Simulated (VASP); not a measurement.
# MgFeCl2 (R-3m) in VASP: a series of runs

The runs below take MgFeCl2 through single point, relaxation of cell and atoms, with PBE.

Program: VASP 6.6.1. These are calculated values, not measurements. Logs are shortened: lines on timing, memory, paths and dates and some standing lists are left out, and cuts for length are marked.

### 1 The cell of the first run

The structure is trigonal, space group R-3m (No. 166). The conventional cell has a = 3.492 Å, b = 3.492 Å, c = 15.242 Å, α = 90.00°, β = 90.00°, γ = 120.00°. Within 3.0 Å of Mg (site symmetry -3m) lie 6 Cl at 2.30 Å. Within 3.3 Å of Fe (site symmetry -3m) lie 6 Cl at 2.48 Å and 6 Mg at 3.24 Å. Within 3.0 Å of Cl (site symmetry 3m) lie 3 Mg at 2.30 Å and 3 Fe at 2.48 Å and 3 Cl at 2.98 Å.

### 2 Single point, PBE, collinear spin, ferromagnetic start

Input file INCAR:

```
SYSTEM = MgFeCl2
PREC     = Accurate       ! precision mode
ENCUT    = 600            ! plane-wave cutoff, eV
EDIFF    = 1E-6           ! SCF threshold, eV
ISMEAR   = 0              ! smearing method
SIGMA    = 0.1            ! smearing width, eV
LREAL    = .False.        ! projectors in reciprocal space
LASPH    = .True.         ! aspherical terms in the spheres
NELM     = 200            ! most SCF steps
ALGO     = Normal         ! electronic algorithm
ISIF     = 2              ! what is computed and relaxed
LWAVE    = .False.        ! write WAVECAR
LCHARG   = .False.        ! write CHGCAR
ISPIN    = 2              ! spin polarisation
MAGMOM   = 0 4 0 0        ! initial moments
LORBIT   = 11             ! projections on sites
LMAXMIX  = 4              ! l up to which the mixer works
GGA      = PE             ! functional
NBANDS   = 24             ! bands
GGA_COMPAT= .False.
```

Input file KPOINTS:

```
regular mesh
0
Gamma
  6 6 6
  0 0 0
```

Input file POSCAR:

```
MgFeCl2
1.0
    1.7461587700      1.0081452400      5.0807906800
   -1.7461587700      1.0081452400      5.0807906800
    0.0000000000     -2.0162904700      5.0807906800
Mg Fe Cl
1 1 2
Direct
    0.0000000000      0.0000000000      0.0000000000
    0.5000000000      0.5000000000      0.5000000000
    0.7388339100      0.7388339100      0.7388339100
    0.2611660900      0.2611660900      0.2611660900
```

Potentials or basis: VASP PAW PBE potentials, release 64 (Mg, Fe, Cl).

Launch:

```
$ cat potpaw_PBE.64/Mg/POTCAR potpaw_PBE.64/Fe/POTCAR potpaw_PBE.64/Cl/POTCAR > POTCAR
$ mpirun -np 1 vasp_std > vasp.out
```

OUTCAR:

```text
SYSTEM = MgFeCl2
   PREC = Accurate
   ENCUT = 600
   EDIFF = 1E-6
   ISMEAR = 0
   LREAL = .False.
   LASPH = .True.
   NELM = 200
   ISIF = 2
   ISPIN = 2
   LORBIT = 11
   GGA = PE

 ion  position               nearest neighbor table
   1  0.000  0.000  0.000-   3 2.30   3 2.30   4 2.30   4 2.30   3 2.30   4 2.30   2 3.24   2 3.24
                             2 3.24   2 3.24   2 3.24   2 3.24
   2  0.500  0.500  0.500-   4 2.48   3 2.48   4 2.48   4 2.48   3 2.48   3 2.48   1 3.24   1 3.24
                             1 3.24   1 3.24   1 3.24   1 3.24
   3  0.739  0.739  0.739-   1 2.30   1 2.30   1 2.30   2 2.48   2 2.48   2 2.48
   4  0.261  0.261  0.261-   1 2.30   1 2.30   1 2.30   2 2.48   2 2.48   2 2.48

  LATTYP: Found a trigonal (rhomboedric) cell.
 ALAT       =     5.4662474522
 COS(alpha) =     0.7959113375

  Lattice vectors:

 A1 = (   1.7461587700,   1.0081452400,   5.0807906800)
 A2 = (  -1.7461587700,   1.0081452400,   5.0807906800)
 A3 = (   0.0000000000,  -2.0162904700,   5.0807906800)

Analysis of symmetry for initial positions (statically):
=====================================================================
 Subroutine PRICEL returns:
 Original cell was already a primitive cell.

 Routine SETGRP: Setting up the symmetry group for a
 trigonal (rhombohedral) supercell.

 Subroutine GETGRP returns: Found 12 space group operations
 (whereof 12 operations were pure point group operations)
 out of a pool of 12 trial point group operations.

The static configuration has the point symmetry D_3d.

Analysis of symmetry for dynamics (positions and initial velocities):
=====================================================================
 Subroutine PRICEL returns:
 Original cell was already a primitive cell.

 Routine SETGRP: Setting up the symmetry group for a
 trigonal (rhombohedral) supercell.

 Subroutine GETGRP returns: Found 12 space group operations
 (whereof 12 operations were pure point group operations)
 out of a pool of 12 trial point group operations.

The dynamic configuration has the point symmetry D_3d.

Analysis of structural, dynamic, and magnetic symmetry:
=====================================================================
 Subroutine PRICEL returns:
 Original cell was already a primitive cell.

 Routine SETGRP: Setting up the symmetry group for a
 trigonal (rhombohedral) supercell.

 Subroutine GETGRP returns: Found 12 space group operations
 (whereof 12 operations were pure point group operations)
 out of a pool of 12 trial point group operations.

The overall configuration has the point symmetry D_3d.

 Subroutine INISYM returns: Found 12 space group operations
 (whereof 12 operations are pure point group operations),
 and found     1 'primitive' translations

----------------------------------------------------------------------------------------

                                     Primitive cell

  volume of cell :      53.6648

  direct lattice vectors                    reciprocal lattice vectors
     1.746158770  1.008145240  5.080790680     0.286342805  0.165320095  0.065606586
    -1.746158770  1.008145240  5.080790680    -0.286342805  0.165320095  0.065606586
     0.000000000 -2.016290470  5.080790680     0.000000000 -0.330640191  0.065606587

  length of vectors
     5.466247452  5.466247452  5.466247451     0.337086280  0.337086280  0.337086280

  position of ions in fractional coordinates (direct lattice)
     0.000000000  0.000000000  0.000000000
     0.500000000  0.500000000  0.500000000
     0.738833910  0.738833910  0.738833910
     0.261166090  0.261166090  0.261166090

  ion indices of the primitive-cell ions
   primitive index   ion index
                 1           1
                 2           2
                 3           3
                 4           4

----------------------------------------------------------------------------------------

 KPOINTS: regular mesh

Automatic generation of k-mesh.
 Grid dimensions read from file:
 generate k-points for:    6    6    6

 Generating k-lattice:

  Cartesian coordinates                     Fractional coordinates (reciprocal lattice)
     0.047723801  0.027553349  0.010934431     0.166666667 -0.000000000  0.000000000
    -0.047723801  0.027553349  0.010934431    -0.000000000  0.166666667  0.000000000
     0.000000000 -0.055106698  0.010934431     0.000000000  0.000000000  0.166666667

  Length of vectors
     0.056181047  0.056181047  0.056181047

  Shift w.r.t. Gamma in fractional coordinates (k-lattice)
     0.000000000  0.000000000  0.000000000

 Subroutine IBZKPT returns following result:
 ===========================================

 Found     32 irreducible k-points:

 Following reciprocal coordinates:
            Coordinates               Weight
  0.000000  0.000000  0.000000      1.000000
  0.166667  0.000000  0.000000      6.000000
  0.333333  0.000000  0.000000      6.000000
  0.500000  0.000000  0.000000      3.000000
  0.166667  0.166667  0.000000      6.000000
  0.333333  0.166667  0.000000     12.000000
[... 16 lines left out ...]
  0.500000  0.500000  0.166667      6.000000
 -0.333333  0.500000  0.166667     12.000000
 [... further k-points ...]
   k-points           NKPTS =     32   k-points in BZ     NKDIM =     32   number of bands    NBANDS=     24
   number of dos      NEDOS =    301   number of ions     NIONS =      4
   total plane-waves  NPLWV = 110592
   dimension x,y,z NGX =    48 NGY =   48 NGZ =   48
   dimension x,y,z NGXF=    96 NGYF=   96 NGZF=   96
   ions per type =               1   1   2
   NGX,Y,Z   is equivalent  to a cutoff of  14.60, 14.60, 14.60 a.u.
   NGXF,Y,Z  is equivalent  to a cutoff of  29.20, 29.20, 29.20 a.u.
 SYSTEM =  MgFeCl2
   PREC   = accura    normal or accurate (medium, high low for compatibility)
   ISTART =      0    job   : 0-new  1-cont  2-samecut
   ICHARG =      2    charge: 1-file 2-atom 10-const
   ISPIN  =      2    spin polarized calculation?
   LNONCOLLINEAR =      F non collinear calculations
   LSORBIT =      F    spin-orbit coupling
   LASPH  =      T    aspherical Exc in radial PAW
   ENCUT  =  600.0 eV  44.10 Ry    6.64 a.u.  10.92 10.92 10.92*2*pi/ulx,y,z
   NELM   =    200;   NELMIN=  2; NELMDL= -5     # of ELM steps
   EDIFF  = 0.1E-05   stopping-criterion for ELM
   LREAL  =      F    real-space projection
   EDIFFG = 0.1E-04   stopping-criterion for IOM
   NSW    =      0    number of steps for IOM
   IBRION =     -1    ionic relax: 0-MD 1-quasi-New 2-CG
   NFREE  =      0    steps in history (QN), initial steepest desc. (CG)
   ISIF   =      2    stress and relaxation
   ISYM   =      2    0-nonsym 1-usesym 2-fastsym
   POTIM  = 0.5000    time-step for ionic-motion
   TEBEG  =    0.0;   TEEND  =   0.0 temperature during run
   PSTRESS=    0.0 pullay stress
   NELECT =      24.0000    total number of electrons
   NUPDOWN=      -1.0000    fix difference up-down
   EMIN   =  10.00;   EMAX   =-10.00  energy-range for DOS
   EFERMI =   0.00;   METHOD = LEGACY
   ISMEAR =     0;   SIGMA  =   0.10  broadening in eV -4-tet -1-fermi 0-gaus
   EFERMI_NEDOS =   21; number of points for ismear=-14 and -15
   IALGO  =     38    algorithm
   IMIX   =      4    mixing-type and parameters
     AMIX     =   0.40;   BMIX     =  1.00
     AMIX_MAG =   1.60;   BMIX_MAG =  1.00
  volume/ion in A,a.u.               =      13.42        90.54
  Fermi-wavevector in a.u.,A,eV,Ry     =   1.251936  2.365816 21.325005  1.567344
  Thomas-Fermi vector in A             =   2.385860
   LORBIT       =     11    0 simple, 1 ext, 2 COOP (PROOUT), +10 PAW based schemes
   GGA     = PE    functional components
   LHFCALC =     F    Hartree Fock is set to
   AEXX    =    0.0000 exact exchange contribution
   IVDW    =     0    specifies the selected vdW correction
   LEPSILON=     F    determine dielectric tensor
   LRPA    =     F    only Hartree local field effects (RPA)
 spin polarized calculation
 Gauss-broadening in eV      SIGMA  =   0.10
  energy-cutoff  :      600.00
  volume of cell :       53.66
 maximum number of plane-waves:      1803
 NGX is ok and might be reduce to    48
   NGX = 21   NGY = 21   NGZ = 21

 number of electron      24.0000001 magnetization       2.1400348

 Free energy of the ion-electron system (eV)
  ---------------------------------------------------
  ext. energy  EPLUGINS =         0.00000000
  ---------------------------------------------------
  free energy    TOTEN  =       -12.36857496 eV

  energy without entropy =      -12.35637341  energy(sigma->0) =      -12.36247419

 E-fermi :  10.0732     XC(G=0): -11.3535

 val. band max:       10.0489310894   @ k =  -0.3333   0.3333   0.1667
 cond. band min:      10.0746203536   @ k =   0.5000   0.0000   0.0000
 fundamental gap:      0.0256892642
 Fermi energy:        10.0731734752

 spin component 1

 k-point     1 :       0.0000    0.0000    0.0000
  band No.  band energies     occupation
      1     -11.6298      1.00000
      2      -9.7011      1.00000
      3      -1.0764      1.00000
      4       1.5833      1.00000
      5       1.5833      1.00000
      6       3.0013      1.00000
[... 637 lines left out ...]
     23      20.1831      0.00000
     24      21.0696      0.00000

 [... further k-points ...]

 spin component 2

 k-point     1 :       0.0000    0.0000    0.0000
  band No.  band energies     occupation
      1     -11.5881      1.00000
      2      -9.6597      1.00000
      3      -0.9789      1.00000
      4       1.7542      1.00000
      5       1.7542      1.00000
      6       3.0579      1.00000
[... 637 lines left out ...]
     23      20.2679      0.00000
     24      21.1570      0.00000

 [... further k-points ...]

------------------------ aborting loop because EDIFF is reached ----------------------------------------

  FORCE on cell =-STRESS in cart. coord.  units (eV):
  Direction    XX          YY          ZZ          XY          YZ          ZX
  --------------------------------------------------------------------------------------
  -------------------------------------------------------------------------------------
  Total        9.9532927      9.9532927      8.1614553      0.0000000      0.0000000      0.0000000
  in kB      297.1583724    297.1583729    243.6625605      0.0000000      0.0000002      0.0000000
  external PRESSURE =     279.3264353 kB  Pullay stress =       0.0000000 kB

 VOLUME and BASIS-vectors are now :
 -----------------------------------------------------------------------------
  energy-cutoff  :      600.00
  volume of cell :       53.66
      direct lattice vectors                 reciprocal lattice vectors
     1.746158770  1.008145240  5.080790680     0.286342805  0.165320095  0.065606586
    -1.746158770  1.008145240  5.080790680    -0.286342805  0.165320095  0.065606586
     0.000000000 -2.016290470  5.080790680     0.000000000 -0.330640191  0.065606587

 POSITION                                       TOTAL-FORCE (eV/Angst)
 -----------------------------------------------------------------------------------
      0.00000      0.00000      0.00000        -0.000000     -0.000000     -0.000000
      0.00000      0.00000      7.62119         0.000000      0.000000     -0.000000
      0.00000      0.00000     11.26158        -0.000000      0.000000      2.687412
      0.00000      0.00000      3.98079        -0.000000     -0.000000     -2.687412
 -----------------------------------------------------------------------------------
    total drift:                                0.000000      0.000000     -0.000000

  FREE ENERGIE OF THE ION-ELECTRON SYSTEM (eV)
  ---------------------------------------------------
  free  energy   TOTEN  =       -12.3685749630 eV

  energy  without entropy=      -12.3563734072  energy(sigma->0) =      -12.36247419

 total charge

# of ion       s       p       d       tot
------------------------------------------
    1        0.181   0.192   0.091   0.464
    2        0.218   0.220   6.710   7.148
    3        1.599   3.611   0.000   5.209
    4        1.599   3.611   0.000   5.209
--------------------------------------------------
tot          3.597   7.633   6.801  18.031

 magnetization (x)

# of ion       s       p       d       tot
------------------------------------------
    1        0.009   0.007  -0.001   0.015
    2        0.015   0.006   2.056   2.078
    3        0.007   0.017   0.000   0.024
    4        0.007   0.017   0.000   0.024
--------------------------------------------------
tot          0.038   0.047   2.055   2.140
```

Wall time 2.8 min (1 thread of AMD EPYC 9R45 (Zen 5), shared host); peak memory 0.41 GiB.

Results:

| Item | Value |
| --- | --- |
| Free energy | -12.3686 eV |
| Pressure | 27.9 GPa |
| Largest force | 2.687 eV/Å |
| Net moment | 2.14 μB per cell |
| Site moments | Mg +0.01; Fe +2.08; Cl +0.02 μB |
| Valence electrons inside the program's atomic spheres | Mg 0.46; Fe 7.15; Cl 5.21 |

Forces on the atoms (eV/Å):
```
Mg   0.000  0.000  0.000
Fe   0.000  0.000  0.000
Cl   0.000  0.000  2.687
Cl   0.000  0.000 -2.687
```

Levels at points of the mesh, in eV from the Fermi level:
Spin up:
| k point | band 10 | band 11 | band 12 | band 13 | band 14 | band 15 | band 16 | band 17 |
| --- | --- | --- | --- | --- | --- | --- | --- | --- |
| (0.00, 0.00, 0.00) | -2.13 | -2.08 | -2.08 | -1.91 | -0.60 | -0.25 | 2.66 | 2.66 |
| (0.50, 0.00, 0.00) | -2.05 | -1.50 | -1.26 | -1.21 | 0.27 | 1.70 | 3.62 | 4.79 |
| (0.50, 0.50, 0.00) | -1.74 | -1.34 | -1.22 | -1.20 | -0.56 | 0.64 | 3.01 | 3.61 |
| (0.50, 0.50, 0.50) | -2.30 | -2.30 | -1.72 | -1.72 | 0.67 | 1.33 | 4.07 | 4.07 |
Spin down:
```csv
k point,band 7,band 8,band 9,band 10,band 11,band 12,band 13,band 14,band 15,band 16
"(0.00, 0.00, 0.00)",-7.02,-6.22,-1.14,-1.14,-0.90,-0.38,-0.34,0.52,0.52,2.79
"(0.50, 0.00, 0.00)",-8.27,-7.74,-1.64,-0.06,0.00,0.29,0.67,1.41,2.17,3.62
"(0.50, 0.50, 0.00)",-7.61,-7.16,-2.59,-0.38,-0.06,0.05,0.58,1.08,1.70,3.58
"(0.50, 0.50, 0.50)",-7.53,-7.53,-1.80,-0.98,-0.98,0.38,0.38,0.60,1.59,4.11
```

Caveat: the stress differs along the axes, from 24 to 30 GPa; a cell with one magnetic atom can't hold antiferromagnetic order, which such compounds often take; semilocal functionals often make such compounds metallic where correlation or magnetic order opens a gap, which also shifts bond lengths; forces of over 1 eV/Å act on the atoms, so gaps and moduli don't describe the material at rest.

[end of part 1 of 2]
